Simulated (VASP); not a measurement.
## HfB: single point with PBEsol

The system is HfB.

```xyz
2
Lattice="0.0000 2.1945 2.3100 2.1945 0.0000 2.3100 2.1945 2.1945 0.0000" Properties=species:S:1:pos:R:3 pbc="T T T"
Hf    2.1945    2.1945    2.3100
B     0.0000    0.0000    0.0000
```

This cell differs from its parent crystal: strain -0.050 along x and y, +0.000 along z.

* Program: VASP 6.6.1
* Task: single point
* Functional: PBEsol
* Potentials or basis: VASP PAW PBE potentials, release 64 (Hf_pv, B)
* Cutoff: 500 eV
* k mesh: 18 × 18 × 18
* Occupations: gaussian, width 0.15 eV
* Spin: no spin polarisation
* Dipole correction: no
* Further INCAR settings: ALGO = Normal; EDIFF = 1e-06; NBANDS = 14

```yaml
Pressure: 59.0 GPa
Band_gap_on_the_k_mesh: zero (an odd number of electrons rules out a gap without spin polarisation)
```

Stress tensor (GPa, compression positive):
```
70.58  0.00  0.00
 0.00 70.58  0.00
 0.00  0.00 35.92
```

Levels at points of the mesh, in eV from the Fermi level:
| k point | band 4 | band 5 | band 6 | band 7 | band 8 | band 9 | band 10 | band 11 |
| --- | --- | --- | --- | --- | --- | --- | --- | --- |
| (0.00, 0.00, 0.00) | -9.87 | 1.77 | 2.48 | 2.48 | 3.99 | 4.11 | 4.48 | 4.48 |
| (0.50, 0.00, 0.00) | -5.38 | -3.49 | -1.74 | -1.51 | 7.00 | 7.45 | 8.54 | 9.03 |
| (0.50, 0.50, 0.00) | -7.09 | -1.41 | -0.97 | 3.10 | 3.10 | 6.87 | 8.80 | 8.80 |
| (0.50, 0.00, 0.50) | -6.99 | -1.47 | -0.22 | 2.48 | 2.88 | 6.85 | 8.36 | 9.17 |

It took 78 s on 1 thread of Intel Xeon 8481C (shared host), peak memory 0.26 GiB.

Caveat: the cell differs from its parent crystal (strain -0.050 along x and y, +0.000 along z); the stress differs along the axes, from 36 to 71 GPa; the PAW data sets were made with another functional, which shifts forces and pressure a little; spin-orbit coupling is left out, which moves the levels of the heavy elements; an odd number of electrons without spin polarisation forces a metal; a magnetic or distorted state may lie lower.
